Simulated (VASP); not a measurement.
Set up this calculation in VASP 6.6.1, as the native input.

- Task: electric field gradients
- Functional: PBEsol
- Potentials or basis: VASP PAW PBE potentials, release 64 (Ir)
- Cutoff: 400 eV
- k mesh: 15 × 15 × 15
- Occupations: fermi-dirac, width 0.05 eV
- Spin: no spin polarisation
- Dipole correction: no
- Further INCAR settings: ALGO = Normal; EDIFF = 1e-08; NBANDS = 10

The structure of Ir lies in POSCAR:

```
Ir
1.0
    0.0000000000      1.9197000000      1.8813060000
    1.9197000000      0.0000000000      1.8813060000
    1.9197000000      1.9197000000      0.0000000000
Ir
1
Direct
    0.0000000000      0.0000000000      0.0000000000
```

This cell differs from its parent crystal: zz strain of -2 %.

One way to write it, as run:

INCAR

```
ALGO     = Normal         # electronic algorithm
EDIFF    = 1E-8           # SCF threshold, eV
ENCUT    = 400            # plane-wave cutoff, eV
GGA      = PS             # functional
GGA_COMPAT= F            
ISIF     = 2              # what is computed and relaxed
ISMEAR   = -1             # smearing method
LASPH    = T              # aspherical terms in the spheres
LCHARG   = F              # write CHGCAR
LEFG     = T            
LREAL    = F              # projectors in reciprocal space
LWAVE    = F              # write WAVECAR
NBANDS   = 10             # bands
NELM     = 120            # most SCF steps
PREC     = Accurate       # precision mode
SIGMA    = 0.05           # smearing width, eV
```

KPOINTS

```
k-points
0
Gamma
  15 15 15
```

Potentials or basis: VASP PAW PBE potentials, release 64 (Ir).

Run with:

```console
$ cat potpaw_PBE.64/Ir/POTCAR > POTCAR
$ mpirun -np 1 vasp_std > vasp.out
```

Results of the run:

The pressure is 6.4 GPa. The band gap on the k mesh is zero (an odd number of electrons rules out a gap without spin polarisation). The largest electric field gradient by atom is Ir -14.9 V/Å².

Caveat: the cell differs from its parent crystal (zz strain of -2 %); the stress differs along the axes, from 4 to 12 GPa; without QUAD_EFG the Cq values of the log hold for a quadrupole moment of 1 mb, not for the nuclei; the PAW data sets were made with another functional, which shifts forces and pressure a little; spin-orbit coupling is left out, which moves the levels of the heavy elements.

Run time: 22 s on 1 thread of Intel Xeon 8481C, with other jobs on the host, peak memory 0.15 GiB.
